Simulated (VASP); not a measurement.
## CoSi2: single point with PBE

Crystal: CoSi2.

```
Co Si
1.0
     0.00000    2.66000    2.66000
     2.66000    0.00000    2.66000
     2.66000    2.66000    0.00000
Co Si
1 2
Direct
  0.00000 0.00000 0.00000
  0.25000 0.25000 0.25000
  0.75000 0.75000 0.75000
```

```
Program                : VASP 6.6.1
Task                   : single point
Functional             : PBE
Potentials or basis    : VASP PAW PBE potentials, release 64 (Co, Si)
Cutoff                 : 600 eV
k mesh                 : 14 × 14 × 14
Occupations            : gaussian, width 0.1 eV
Spin                   : no spin polarisation
Dipole correction      : no
Further INCAR settings : ALGO = Normal; EDIFF = 1e-06; NBANDS = 16
```

The pressure is 4.1 GPa and the band gap on the k mesh is zero (an odd number of electrons rules out a gap without spin polarisation).

Levels at points of the mesh, in eV from the Fermi level:
| k point | band 5 | band 6 | band 7 | band 8 | band 9 | band 10 | band 11 | band 12 | band 13 | band 14 |
| --- | --- | --- | --- | --- | --- | --- | --- | --- | --- | --- |
| (0.00, 0.00, 0.00) | -1.99 | -1.99 | 0.95 | 3.44 | 3.44 | 3.44 | 3.48 | 3.48 | 3.48 | 5.74 |
| (0.50, 0.00, 0.00) | -2.23 | -1.69 | -1.69 | -0.50 | -0.50 | 2.75 | 3.46 | 3.46 | 4.51 | 10.45 |
| (0.50, 0.50, 0.00) | -3.73 | -2.02 | -2.02 | -1.98 | -1.39 | 1.64 | 2.92 | 8.56 | 9.78 | 9.78 |

It took 42 s on 1 thread of Intel Xeon 8481C, with other jobs on the host, peak memory 0.22 GiB.

Caveat: the cell stands under pressure; an odd number of electrons without spin polarisation forces a metal; a magnetic or distorted state may lie lower. Spin polarisation is off, so any magnetic state and its effect on volume and gap are missing.
